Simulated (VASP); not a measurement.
# Cu (Fm-3m) in VASP: a series of runs, part 2 of 2

VASP 6.6.1.

**4. Electric field gradients, PBE**

This run uses another cell than the first one, of 11.96 Å³/atom.

Contents of INCAR:

```
ALGO = Normal
EDIFF = 1E-8
ENCUT = 520
GGA = PE
ISIF = 2
ISMEAR = -1
LASPH = True
LCHARG = False
LEFG = True
LREAL = False
LWAVE = False
NBANDS = 12
NELM = 60
PREC = Accurate
SIGMA = 0.03
```

Contents of KPOINTS:

```
k-points
0
Gamma
  20 20 20
```

Contents of POSCAR:

```
Cu
1.0
    0.0000000000      1.8148843201      1.8148843201
    1.8148843201      0.0000000000      1.8148843201
    1.8148843201      1.8148843201      0.0000000000
Cu
1
Direct
    0.0000000000      0.0000000000      0.0000000000
```

Potentials or basis: VASP PAW PBE potentials, release 64 (Cu).

Launch:

```bash
cat potpaw_PBE.64/Cu/POTCAR > POTCAR
mpirun -np 1 vasp_std > vasp.out
```

OUTCAR:

```text
EDIFF = 1E-8
   ENCUT = 520
   GGA = PE
   ISIF = 2
   ISMEAR = -1
   LASPH = True
   LREAL = False
   NELM = 60
   PREC = Accurate

 ion  position               nearest neighbor table
   1  0.000  0.000  0.000-

  LATTYP: Found a face centered cubic cell.
 ALAT       =     3.6297686402

  Lattice vectors:

 A1 = (   0.0000000000,   1.8148843201,   1.8148843201)
 A2 = (   1.8148843201,   0.0000000000,   1.8148843201)
[... 565 lines left out ...]
    total drift:                                0.000000     -0.000000      0.000000

  FREE ENERGIE OF THE ION-ELECTRON SYSTEM (eV)
  ---------------------------------------------------
  free  energy   TOTEN  =        -3.7291480018 eV

  energy  without entropy=       -3.7283857032  energy(sigma->0) =       -3.72876685

 Electric field gradients (V/A^2)
---------------------------------------------------------------------
 ion       V_xx      V_yy      V_zz      V_xy      V_xz      V_yz
---------------------------------------------------------------------
   1      -0.000    -0.000     0.000     0.003     0.003     0.003
---------------------------------------------------------------------

 Electric field gradients after diagonalization (V/A^2)
 (convention: |V_zz| > |V_xx| > |V_yy|)
----------------------------------------------------------------------
 ion       V_xx      V_yy      V_zz     asymmetry (V_yy - V_xx)/ V_zz
----------------------------------------------------------------------
   1      -0.003    -0.003     0.005       0.000
----------------------------------------------------------------------

           NMR quadrupolar parameters

 Cq : quadrupolar parameter    Cq=e*Q*V_zz/h
 eta: asymmetry parameters     (V_yy - V_xx)/ V_zz
 Q  : nuclear electric quadrupole moment in mb (millibarn)
----------------------------------------------------------------------
 ion       Cq(MHz)       eta       Q (mb)
----------------------------------------------------------------------
   1       0.000       0.000       1.000
----------------------------------------------------------------------
```

OSZICAR:

```text
N       E                     dE             d eps       ncg     rms          rms(c)
DAV:   1     0.420404856343E+02    0.42040E+02   -0.54088E+03  6868   0.153E+03
DAV:   2    -0.336096922137E+01   -0.45401E+02   -0.42119E+02  6360   0.202E+02
DAV:   3    -0.461814211005E+01   -0.12572E+01   -0.12503E+01  7236   0.386E+01
DAV:   4    -0.462609430316E+01   -0.79522E-02   -0.79507E-02  6948   0.274E+00
DAV:   5    -0.462617128365E+01   -0.76980E-04   -0.76980E-04  7336   0.275E-01    0.765E+00
DAV:   6    -0.411702228484E+01    0.50915E+00   -0.14630E+01  7332   0.721E+01    0.398E+00
DAV:   7    -0.374127376143E+01    0.37575E+00   -0.23301E+00  7312   0.288E+01    0.569E-01
DAV:   8    -0.373077350801E+01    0.10500E-01   -0.45005E-03  7192   0.101E+00    0.305E-01
DAV:   9    -0.372914773882E+01    0.16258E-02   -0.10133E-02  7592   0.175E+00    0.305E-02
DAV:  10    -0.372914867312E+01   -0.93430E-06   -0.45500E-05  9192   0.113E-01    0.738E-03
DAV:  11    -0.372914790633E+01    0.76678E-06   -0.54163E-07  7516   0.117E-02    0.396E-04
DAV:  12    -0.372914793656E+01   -0.30228E-07   -0.16468E-08  5136   0.185E-03    0.111E-04
DAV:  13    -0.372914800201E+01   -0.65448E-07   -0.25169E-09  4316   0.742E-04    0.114E-05
DAV:  14    -0.372914800178E+01    0.23169E-09   -0.31480E-10  3724   0.261E-04
   1 F= -.37291480E+01 E0= -.37287669E+01  d E =-.762299E-03
```

stdout:

```text
POSCAR found type information on POSCAR Cu
 POSCAR found :  1 types and       1 ions
 scaLAPACK will be used
 LDA part: xc-table for (Slater+PW92), standard interpolation
 POSCAR, INCAR and KPOINTS ok, starting setup
 FFT: planning ... GRIDC
 FFT: planning ... GRID_SOFT
 FFT: planning ... GRID
 WAVECAR not read
 entering main loop
ion   1
```

It took 54 s on 1 thread of Intel Xeon 8259CL, shared host; peak memory 0.15 GiB.

What came out:

```yaml
Free_energy: -3.7291 eV
Pressure: 0.5 GPa
Band_gap_on_the_k_mesh: zero (an odd number of electrons rules out a gap without spin polarisation)
Largest_electric_field_gradient_by_atom: zero within the noise of the run
```

**5. Electric field gradients, PBE**

This run uses another cell than the first one, of 11.96 Å³/atom.

Contents of INCAR:

```
SYSTEM = Cu
PREC = Accurate
ENCUT = 520
EDIFF = 1E-8
ISMEAR = -1
SIGMA = 0.03
LREAL = .False.
LASPH = .True.
NELM = 80
ALGO = Normal
ISIF = 2
LWAVE = .False.
LCHARG = .False.
GGA = PE
LEFG = .True.
NBANDS = 12
```

Contents of KPOINTS:

```
regular mesh
0
Gamma
  20 20 20
  0 0 0
```

POSCAR is that of step 4.

Potentials or basis: VASP PAW PBE potentials, release 64 (Cu).

Launch:

```bash
cat potpaw_PBE.64/Cu/POTCAR > POTCAR
mpirun -np 1 vasp_std > vasp.out
```

OUTCAR:

```text
SYSTEM = Cu
   PREC = Accurate
   ENCUT = 520
   EDIFF = 1E-8
   ISMEAR = -1
   LREAL = .False.
   LASPH = .True.
   NELM = 80
   ISIF = 2
   GGA = PE

 ion  position               nearest neighbor table
   1  0.000  0.000  0.000-

  LATTYP: Found a face centered cubic cell.
 ALAT       =     3.6297686402

  Lattice vectors:

 A1 = (   0.0000000000,   1.8148843201,   1.8148843201)
 A2 = (   1.8148843201,   0.0000000000,   1.8148843201)
 A3 = (   1.8148843201,   1.8148843201,   0.0000000000)

Analysis of symmetry for initial positions (statically):
=====================================================================
 Subroutine PRICEL returns:
 Original cell was already a primitive cell.

 Routine SETGRP: Setting up the symmetry group for a
 face centered cubic supercell.

 Subroutine GETGRP returns: Found 48 space group operations
 (whereof 48 operations were pure point group operations)
 out of a pool of 48 trial point group operations.

The static configuration has the point symmetry O_h .

Analysis of symmetry for dynamics (positions and initial velocities):
=====================================================================
 Subroutine PRICEL returns:
 Original cell was already a primitive cell.

 Routine SETGRP: Setting up the symmetry group for a
 face centered cubic supercell.

 Subroutine GETGRP returns: Found 48 space group operations
 (whereof 48 operations were pure point group operations)
 out of a pool of 48 trial point group operations.

The dynamic configuration has the point symmetry O_h .
[... 159 lines left out ...]
      7      29.9309      0.00000
      8      32.4805      0.00000
      9      32.4805      0.00000
     10      32.4805      0.00000
     11      34.9634      0.00000
     12      34.9634      0.00000
[... 331 lines left out ...]
 k-point    24 :      -0.3500    0.0500    0.0000
  band No.  band energies     occupation
      1       1.9655      2.00000
      2       4.4728      2.00000
      3       4.5119      2.00000
      4       4.6478      2.00000
      5       5.5633      2.00000
      6       5.8419      2.00000
      7      14.6442      0.00000
      8      27.0878      0.00000
      9      29.4848      0.00000
     10      30.3944      0.00000
     11      32.7258      0.00000
     12      34.4469      0.00000

 [... further k-points ...]

------------------------ aborting loop because EDIFF is reached ----------------------------------------

  FORCE on cell =-STRESS in cart. coord.  units (eV):
  Direction    XX          YY          ZZ          XY          YZ          ZX
  --------------------------------------------------------------------------------------
  -------------------------------------------------------------------------------------
  Total        0.0390322      0.0390322      0.0390322      0.0000000     -0.0000000      0.0000000
  in kB        5.2306592      5.2306592      5.2306592      0.0000000     -0.0000000      0.0000000
  external PRESSURE =       5.2306592 kB  Pullay stress =       0.0000000 kB

 VOLUME and BASIS-vectors are now :
 -----------------------------------------------------------------------------
  energy-cutoff  :      520.00
  volume of cell :       11.96
      direct lattice vectors                 reciprocal lattice vectors
     0.000000000  1.814884320  1.814884320    -0.275499653  0.275499653  0.275499653
     1.814884320  0.000000000  1.814884320     0.275499653 -0.275499653  0.275499653
     1.814884320  1.814884320  0.000000000     0.275499653  0.275499653 -0.275499653

 POSITION                                       TOTAL-FORCE (eV/Angst)
 -----------------------------------------------------------------------------------
      0.00000      0.00000      0.00000         0.000000      0.000000      0.000000
 -----------------------------------------------------------------------------------
    total drift:                                0.000000     -0.000000      0.000000

  FREE ENERGIE OF THE ION-ELECTRON SYSTEM (eV)
  ---------------------------------------------------
  free  energy   TOTEN  =        -3.7291480018 eV

  energy  without entropy=       -3.7283857032  energy(sigma->0) =       -3.72876685

 Electric field gradients (V/A^2)
---------------------------------------------------------------------
 ion       V_xx      V_yy      V_zz      V_xy      V_xz      V_yz
---------------------------------------------------------------------
   1      -0.000    -0.000     0.000     0.003     0.003     0.003
---------------------------------------------------------------------

 Electric field gradients after diagonalization (V/A^2)
 (convention: |V_zz| > |V_xx| > |V_yy|)
----------------------------------------------------------------------
 ion       V_xx      V_yy      V_zz     asymmetry (V_yy - V_xx)/ V_zz
----------------------------------------------------------------------
   1      -0.003    -0.003     0.005       0.000
----------------------------------------------------------------------

           NMR quadrupolar parameters

 Cq : quadrupolar parameter    Cq=e*Q*V_zz/h
 eta: asymmetry parameters     (V_yy - V_xx)/ V_zz
 Q  : nuclear electric quadrupole moment in mb (millibarn)
----------------------------------------------------------------------
 ion       Cq(MHz)       eta       Q (mb)
----------------------------------------------------------------------
   1       0.000       0.000       1.000
----------------------------------------------------------------------
```

It took 45 s on 1 thread of Intel Xeon 8259CL, shared host; peak memory 0.15 GiB.

What came out:

```
Free energy                             : -3.7291 eV
Pressure                                : 0.5 GPa
Band gap on the k mesh                  : zero (an odd number of electrons rules out a gap without spin polarisation)
Largest electric field gradient by atom : zero within the noise of the run
```

**6. Overview**

```tsv
cell	gap on the mesh (eV)	pressure (GPa)
a = 2.532 Å, angles 60.0°, 1 atom	none	6.9
a = 2.549 Å, angles 60.0°, 1 atom	none	3.5
a = 2.567 Å, angles 60.0°, 1 atom	none	0.5
```

Alike in all rows: task electric field gradients; level PBE; potentials or basis VASP PAW PBE potentials, release 64 (Cu); no spin polarisation; k mesh 20 × 20 × 20; cutoff (eV) 520; smearing fermi-dirac 0.03 eV.

Caveats: the cell stands under pressure (at least some runs).

Total energies depend on the potentials used, so only differences within one code and one set of settings carry meaning.
